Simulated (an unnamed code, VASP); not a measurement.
**One calculation of SnS2, two programs**

The input INCAR:

```
PREC     = Accurate       # precision mode
ENCUT    = 450            # plane-wave cutoff, eV
EDIFF    = 1E-7           # SCF threshold, eV
ISMEAR   = 0              # smearing method
SIGMA    = 0.05           # smearing width, eV
LREAL    = F              # projectors in reciprocal space
LASPH    = T              # aspherical terms in the spheres
NELM     = 120            # most SCF steps
ALGO     = Normal         # electronic algorithm
ISIF     = 2              # what is computed and relaxed
LWAVE    = F              # write WAVECAR
LCHARG   = F              # write CHGCAR
LDIPOL   = T            
IDIPOL   = 3            
DIPOL    = 0.5 0.5 0.500
GGA      = PE             # functional
IVDW     = 12             # dispersion correction
IBRION   = 2              # ionic algorithm
NSW      = 80             # ionic steps
EDIFFG   = -0.02          # ionic threshold
GGA_COMPAT= F            
NELMIN   = 4            
NELMDL   = -8           
KPAR     = 4
```

Contents of KPOINTS:

```
Automatic mesh
0
Gamma
  9 9 1
```

The input POSCAR:

```
SnS2
1.0
    3.6686266302      0.0000000000      0.0000000000
   -1.8343133151      3.1771238587      0.0000000000
    0.0000000000      0.0000000000     29.5760095722
S Sn
6 3
Direct
    0.6666666667      0.3333333333      0.2535839049
    0.3333333333      0.6666666667      0.3535550268
    0.6666666667      0.3333333333      0.4500144391
    0.3333333333      0.6666666667      0.5499855609
    0.6666666667      0.3333333333      0.6464449732
    0.3333333333      0.6666666667      0.7464160951
    0.0000000000      0.0000000000      0.3035694659
    0.0000000000      0.0000000000      0.5000000000
    0.0000000000      0.0000000000      0.6964305341
```

Input for the unnamed code:

```yaml
crystal:
  lattice:
    - [3.6686266302, 0.0, 0.0]
    - [-1.8343133151, 3.1771238587, 0.0]
    - [0.0, 0.0, 29.5760095722]
  atoms:
    - { symbol: S, position: [0.6666666667, 0.3333333333, 0.2535839049] }
    - { symbol: Sn, position: [0.0, 0.0, 0.3035694659] }
    - { symbol: S, position: [0.3333333333, 0.6666666667, 0.3535550268] }
    - { symbol: S, position: [0.6666666667, 0.3333333333, 0.4500144391] }
    - { symbol: Sn, position: [0.0, 0.0, 0.5] }
    - { symbol: S, position: [0.3333333333, 0.6666666667, 0.5499855609] }
    - { symbol: S, position: [0.6666666667, 0.3333333333, 0.6464449732] }
    - { symbol: Sn, position: [0.0, 0.0, 0.6964305341] }
    - { symbol: S, position: [0.3333333333, 0.6666666667, 0.7464160951] }
basis:
  ecutwfc: 420
kpoints:
  mp_grid: { grid: [9, 9, 1] }
hamiltonian:
  xc: pbe
  dispersion: d3bj
scf:
  occupations: { method: gaussian, width: 0.05 }
output:
  forces: true
  eigenvalues: true
relax:
  adjacent_minimum: "off"
  f_tol: 0.02
  max_steps: 60
efield:
  axis: 3
  dipole_correction: true
```

Alike in both runs: task relaxation of the atoms; functional PBE; dispersion D3(BJ); k mesh 9 × 9 × 1; occupations gaussian, width 0.05 eV; no spin polarisation.

|  | VASP | unnamed code |
| --- | --- | --- |
| version | VASP 6.6.1 | unnamed code |
| potentials or method | VASP PAW PBE potentials, release 64 (S, Sn_d) | scalar-relativistic, plane waves, PAW |
| plane-wave cutoff (eV) | 450 | 420 |
| valence electrons in the cell | 78 | 78 |

|  | VASP | unnamed code | unnamed code less VASP |
| --- | --- | --- | --- |
| gap on the k mesh at the Fermi level, each at its own relaxed structure (eV) | 1.48 | 1.47 | -0.009 |

Cost of the runs:

- unnamed code: 44 s of wall time on 1 thread of an Intel Xeon 6975P-C (Granite Rapids), started by `dft run input.yaml --threads 1 --pin off --max-ram 2560MiB --backend cpu --events-out ev --progress --plain --runs-dir out`.

Each run was timed once on a shared host, so it is rough. The unnamed code's time covers its whole relaxation, of 5 steps. The unnamed code was a development build.
